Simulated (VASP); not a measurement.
# Cu (Fm-3m) in VASP: single point with BLYP

Aim: the single point of Cu with BLYP.

Everything below comes from runs of VASP 6.6.1. Logs are shortened: lines on timing, memory, paths and dates and some standing lists are left out, and cuts for length are marked.

### Step 1. The cell of the first run

Symmetry: Fm-3m, No. 225, cubic system. Conventional cell: a = 3.615 Å, b = 3.615 Å, c = 3.615 Å, α = 90.00°, β = 90.00°, γ = 90.00°. Within 3.4 Å of Cu (site symmetry m-3m) lie 12 Cu at 2.56 Å.

### Step 2. Single point, BLYP

Input file POSCAR:

```
Cu
1.0
    0.0000000000      1.8075000000      1.8075000000
    1.8075000000      0.0000000000      1.8075000000
    1.8075000000      1.8075000000      0.0000000000
Cu
1
Direct
    0.0000000000      0.0000000000      0.0000000000
```

Input file INCAR.step1:

```
SYSTEM = Cu
PREC     = Accurate       ! precision mode
ENCUT    = 610            ! plane-wave cutoff, eV
EDIFF    = 1E-6           ! SCF threshold, eV
ISMEAR   = -1             ! smearing method
SIGMA    = 0.05           ! smearing width, eV
LREAL    = .False.        ! projectors in reciprocal space
LASPH    = .True.         ! aspherical terms in the spheres
NELM     = 120            ! most SCF steps
ALGO     = Normal         ! electronic algorithm
ISIF     = 2              ! what is computed and relaxed
LWAVE    = .False.        ! write WAVECAR
LCHARG   = .True.         ! write CHGCAR
LMAXMIX  = 4              ! l up to which the mixer works
GGA      = B5             ! functional
ALDAX    = 1.0          
AGGAX    = 1.0          
AGGAC    = 1.0          
ALDAC    = 0.0          
NBANDS   = 16             ! bands
GGA_COMPAT= .False.      
NEDOS    = 2001           ! points of the DOS
LORBIT   = 11             ! projections on sites
```

Input file KPOINTS.step1:

```
regular mesh
0
Gamma
  7 7 7
  0 0 0
```

Input file INCAR.step2:

```
SYSTEM = Cu
PREC     = Accurate       ! precision mode
ENCUT    = 610            ! plane-wave cutoff, eV
EDIFF    = 1E-6           ! SCF threshold, eV
ISMEAR   = -5             ! smearing method
SIGMA    = 0.05           ! smearing width, eV
LREAL    = .False.        ! projectors in reciprocal space
LASPH    = .True.         ! aspherical terms in the spheres
NELM     = 120            ! most SCF steps
ALGO     = Normal         ! electronic algorithm
ISIF     = 2              ! what is computed and relaxed
LWAVE    = .False.        ! write WAVECAR
LCHARG   = .False.        ! write CHGCAR
LMAXMIX  = 4              ! l up to which the mixer works
GGA      = B5             ! functional
ALDAX    = 1.0          
AGGAX    = 1.0          
AGGAC    = 1.0          
ALDAC    = 0.0          
LORBIT   = 11             ! projections on sites
NBANDS   = 16             ! bands
NEDOS    = 2001           ! points of the DOS
ICHARG   = 11             ! starting density
GGA_COMPAT= .False.
```

Input file KPOINTS.step2:

```
regular mesh
0
Gamma
  11 11 11
  0 0 0
```

Potentials or basis: VASP PAW PBE potentials, release 64 (Cu_sv_GW).

Started as:

```console
$ cat potpaw_PBE.64/Cu_sv_GW/POTCAR > POTCAR
$ cp INCAR.step1 INCAR
$ cp KPOINTS.step1 KPOINTS
$ mpirun -np 1 vasp_std > vasp.out
$ cp INCAR.step2 INCAR
$ cp KPOINTS.step2 KPOINTS
$ mpirun -np 1 vasp_std > vasp.out
```

OUTCAR:

```text
SYSTEM = Cu
   PREC = Accurate
   ENCUT = 610
   EDIFF = 1E-6
   ISMEAR = -5
   LREAL = .False.
   LASPH = .True.
   NELM = 120
   ISIF = 2
   GGA = B5
   LORBIT = 11
   ICHARG = 11

 ion  position               nearest neighbor table
   1  0.000  0.000  0.000-

  LATTYP: Found a face centered cubic cell.
 ALAT       =     3.6150000000

  Lattice vectors:

 A1 = (   0.0000000000,   1.8075000000,   1.8075000000)
 A2 = (   1.8075000000,   0.0000000000,   1.8075000000)
 A3 = (   1.8075000000,   1.8075000000,   0.0000000000)

Analysis of symmetry for initial positions (statically):
=====================================================================
 Subroutine PRICEL returns:
 Original cell was already a primitive cell.

 Routine SETGRP: Setting up the symmetry group for a
 face centered cubic supercell.

 Subroutine GETGRP returns: Found 48 space group operations
 (whereof 48 operations were pure point group operations)
 out of a pool of 48 trial point group operations.

The static configuration has the point symmetry O_h .

Analysis of symmetry for dynamics (positions and initial velocities):
=====================================================================
 Subroutine PRICEL returns:
 Original cell was already a primitive cell.

 Routine SETGRP: Setting up the symmetry group for a
 face centered cubic supercell.

 Subroutine GETGRP returns: Found 48 space group operations
 (whereof 48 operations were pure point group operations)
 out of a pool of 48 trial point group operations.

The dynamic configuration has the point symmetry O_h .

 Subroutine INISYM returns: Found 48 space group operations
 (whereof 48 operations are pure point group operations),
 and found     1 'primitive' translations

----------------------------------------------------------------------------------------

                                     Primitive cell

  volume of cell :      11.8104

  direct lattice vectors                    reciprocal lattice vectors
     0.000000000  1.807500000  1.807500000    -0.276625173  0.276625173  0.276625173
     1.807500000  0.000000000  1.807500000     0.276625173 -0.276625173  0.276625173
     1.807500000  1.807500000  0.000000000     0.276625173  0.276625173 -0.276625173

  length of vectors
     2.556191014  2.556191014  2.556191014     0.479128854  0.479128854  0.479128854

  position of ions in fractional coordinates (direct lattice)
     0.000000000  0.000000000  0.000000000

  ion indices of the primitive-cell ions
   primitive index   ion index
                 1           1

----------------------------------------------------------------------------------------

 KPOINTS: regular mesh

Automatic generation of k-mesh.
 Grid dimensions read from file:
 generate k-points for:   11   11   11

 Generating k-lattice:

  Cartesian coordinates                     Fractional coordinates (reciprocal lattice)
    -0.025147743  0.025147743  0.025147743     0.090909091  0.000000000  0.000000000
     0.025147743 -0.025147743  0.025147743     0.000000000  0.090909091  0.000000000
     0.025147743  0.025147743 -0.025147743     0.000000000  0.000000000  0.090909091

  Length of vectors
     0.043557169  0.043557169  0.043557169

  Shift w.r.t. Gamma in fractional coordinates (k-lattice)
     0.000000000  0.000000000  0.000000000

 TETIRR: Found    201 inequivalent tetrahedra from     7986

 Subroutine IBZKPT returns following result:
 ===========================================

 Found     56 irreducible k-points:

 Following reciprocal coordinates:
            Coordinates               Weight
  0.000000  0.000000  0.000000      1.000000
  0.090909  0.000000  0.000000      8.000000
  0.181818  0.000000  0.000000      8.000000
  0.272727  0.000000  0.000000      8.000000
  0.363636  0.000000  0.000000      8.000000
  0.454545  0.000000  0.000000      8.000000
[... 16 lines left out ...]
 -0.272727  0.181818  0.000000     24.000000
 -0.181818  0.181818  0.000000     12.000000
 [... further k-points ...]
   k-points           NKPTS =     56   k-points in BZ     NKDIM =     56   number of bands    NBANDS=     16
   number of dos      NEDOS =   2001   number of ions     NIONS =      1
   total plane-waves  NPLWV =  13824
   dimension x,y,z NGX =    24 NGY =   24 NGZ =   24
   dimension x,y,z NGXF=    48 NGYF=   48 NGZF=   48
   ions per type =               1
   NGX,Y,Z   is equivalent  to a cutoff of  15.61, 15.61, 15.61 a.u.
   NGXF,Y,Z  is equivalent  to a cutoff of  31.22, 31.22, 31.22 a.u.
 SYSTEM =  Cu
   PREC   = accura    normal or accurate (medium, high low for compatibility)
   ISTART =      0    job   : 0-new  1-cont  2-samecut
   ICHARG =     11    charge: 1-file 2-atom 10-const
   ISPIN  =      1    spin polarized calculation?
   LNONCOLLINEAR =      F non collinear calculations
   LSORBIT =      F    spin-orbit coupling
   LASPH  =      T    aspherical Exc in radial PAW
   ENCUT  =  610.0 eV  44.83 Ry    6.70 a.u.   5.15  5.15  5.15*2*pi/ulx,y,z
   NELM   =    120;   NELMIN=  2; NELMDL=  0     # of ELM steps
   EDIFF  = 0.1E-05   stopping-criterion for ELM
   LREAL  =      F    real-space projection
   EDIFFG = 0.1E-04   stopping-criterion for IOM
   NSW    =      0    number of steps for IOM
   IBRION =     -1    ionic relax: 0-MD 1-quasi-New 2-CG
   NFREE  =      0    steps in history (QN), initial steepest desc. (CG)
   ISIF   =      2    stress and relaxation
   ISYM   =      2    0-nonsym 1-usesym 2-fastsym
   POTIM  = 0.5000    time-step for ionic-motion
   TEBEG  =    0.0;   TEEND  =   0.0 temperature during run
   PSTRESS=    0.0 pullay stress
   NELECT =      19.0000    total number of electrons
   NUPDOWN=      -1.0000    fix difference up-down
   EMIN   =  10.00;   EMAX   =-10.00  energy-range for DOS
   EFERMI =   0.00;   METHOD = LEGACY
   ISMEAR =    -5;   SIGMA  =   0.05  broadening in eV -4-tet -1-fermi 0-gaus
   EFERMI_NEDOS =   21; number of points for ismear=-14 and -15
   IALGO  =     38    algorithm
   IMIX   =      4    mixing-type and parameters
     AMIX     =   0.40;   BMIX     =  1.00
     AMIX_MAG =   1.60;   BMIX_MAG =  1.00
  volume/ion in A,a.u.               =      11.81        79.70
  Fermi-wavevector in a.u.,A,eV,Ry     =   1.918246  3.624960 50.064940  3.679669
  Thomas-Fermi vector in A             =   2.953290
   LORBIT       =     11    0 simple, 1 ext, 2 COOP (PROOUT), +10 PAW based schemes
   GGA     = B5    functional components
   LHFCALC =     F    Hartree Fock is set to
   AEXX    =    0.0000 exact exchange contribution
   IVDW    =     0    specifies the selected vdW correction
   LEPSILON=     F    determine dielectric tensor
   LRPA    =     F    only Hartree local field effects (RPA)
 non-spin polarized calculation
 Fermi weights with tetrahedron method with Bloechl corrections
  energy-cutoff  :      610.00
  volume of cell :       11.81
 maximum number of plane-waves:       416
 NGX is ok and might be reduce to    24

 number of electron      19.0000008 magnetization

 Free energy of the ion-electron system (eV)
  ---------------------------------------------------
  ext. energy  EPLUGINS =         0.00000000
  ---------------------------------------------------
  free energy    TOTEN  =        -2.99981905 eV

  energy without entropy =       -2.99981905  energy(sigma->0) =       -2.99981905

 E-fermi :   8.2051     XC(G=0): -12.8303

 val. band max:        8.1050955004   @ k =  -0.4545   0.0909   0.0000
 cond. band min:       8.3052851367   @ k =   0.4545   0.3636   0.0000
 fundamental gap:      0.2001896363
 Fermi energy:         8.2051236162

 k-point     1 :       0.0000    0.0000    0.0000
  band No.  band energies     occupation
      1    -103.9993      2.00000
      2     -61.6259      2.00000
      3     -61.6259      2.00000
      4     -61.6259      2.00000
      5      -1.2326      2.00000
      6       4.9893      2.00000
[... 8 lines left out ...]
     15      35.8322      0.00000
     16      35.8322      0.00000

 k-point     2 :       0.0909    0.0000    0.0000
  band No.  band energies     occupation
      1    -103.9977      2.00000
      2     -61.6340      2.00000
      3     -61.6271      2.00000
      4     -61.6271      2.00000
      5      -0.9317      2.00000
      6       4.9293      2.00000
[... 8 lines left out ...]
     15      37.0354      0.00000
     16      37.0356      0.00000

 k-point     3 :       0.1818    0.0000    0.0000
  band No.  band energies     occupation
      1    -103.9943      2.00000
      2     -61.6573      2.00000
      3     -61.6303      2.00000
      4     -61.6303      2.00000
      5      -0.0609      2.00000
      6       4.7979      2.00000
[... 8 lines left out ...]
     15      37.8945      0.00000
     16      38.1581      0.00000

 k-point     4 :       0.2727    0.0000    0.0000
  band No.  band energies     occupation
      1    -103.9902      2.00000
      2     -61.6880      2.00000
      3     -61.6346      2.00000
      4     -61.6346      2.00000
      5       1.2337      2.00000
      6       4.7782      2.00000
[... 8 lines left out ...]
     15      36.0760      0.00000
     16      36.0760      0.00000
[... 324 lines left out ...]
 k-point    22 :      -0.3636    0.1818    0.0000
  band No.  band energies     occupation
      1    -103.9837      2.00000
      2     -61.7191      2.00000
      3     -61.6656      2.00000
      4     -61.6445      2.00000
      5       3.4576      2.00000
      6       4.6651      2.00000
[... 8 lines left out ...]
     15      37.5057      0.00000
     16      38.2951      0.00000

 k-point    23 :      -0.2727    0.1818    0.0000
  band No.  band energies     occupation
      1    -103.9860      2.00000
      2     -61.7042      2.00000
      3     -61.6618      2.00000
      4     -61.6390      2.00000
      5       2.8928      2.00000
      6       4.5772      2.00000
[... 8 lines left out ...]
     15      37.1514      0.00000
     16      37.2650      0.00000

 k-point    24 :      -0.1818    0.1818    0.0000
  band No.  band energies     occupation
      1    -103.9890      2.00000
      2     -61.6855      2.00000
      3     -61.6518      2.00000
      4     -61.6335      2.00000
      5       1.6881      2.00000
      6       4.5368      2.00000
[... 8 lines left out ...]
     15      35.4790      0.00000
     16      37.4952      0.00000

 [... further k-points ...]
[... 5 lines left out ...]
  --------------------------------------------------------------------------------------
  -------------------------------------------------------------------------------------
  Total       -1.1368988     -1.1368988     -1.1368988      0.0000000      0.0000000     -0.0000000
  in kB     -154.2295111   -154.2295111   -154.2295111      0.0000000      0.0000000     -0.0000000
  external PRESSURE =    -154.2295111 kB  Pullay stress =       0.0000000 kB

 VOLUME and BASIS-vectors are now :
 -----------------------------------------------------------------------------
  energy-cutoff  :      610.00
  volume of cell :       11.81
      direct lattice vectors                 reciprocal lattice vectors
     0.000000000  1.807500000  1.807500000    -0.276625173  0.276625173  0.276625173
     1.807500000  0.000000000  1.807500000     0.276625173 -0.276625173  0.276625173
     1.807500000  1.807500000  0.000000000     0.276625173  0.276625173 -0.276625173

 POSITION                                       TOTAL-FORCE (eV/Angst)
 -----------------------------------------------------------------------------------
      0.00000      0.00000      0.00000         0.000000      0.000000     -0.000000
 -----------------------------------------------------------------------------------
    total drift:                                0.000000      0.000000      0.000000

  FREE ENERGIE OF THE ION-ELECTRON SYSTEM (eV)
  ---------------------------------------------------
  free  energy   TOTEN  =        -2.9998190471 eV

  energy  without entropy=       -2.9998190471  energy(sigma->0) =       -2.99981905

 total charge

# of ion       s       p       d       f       tot
--------------------------------------------------
    1        2.299   6.393   8.945   0.003  17.640
```

Run time: 40 s. Hardware: 1 thread of AMD EPYC 7R43 (Zen 3), shared host; peak memory 0.11 GiB.

Results:

```
Valence electrons inside the program's atomic spheres : Cu 17.64
```

Caveat: the k points lie up to 0.43 Å⁻¹ apart; the PAW data sets were made with another functional, which shifts forces and pressure a little.
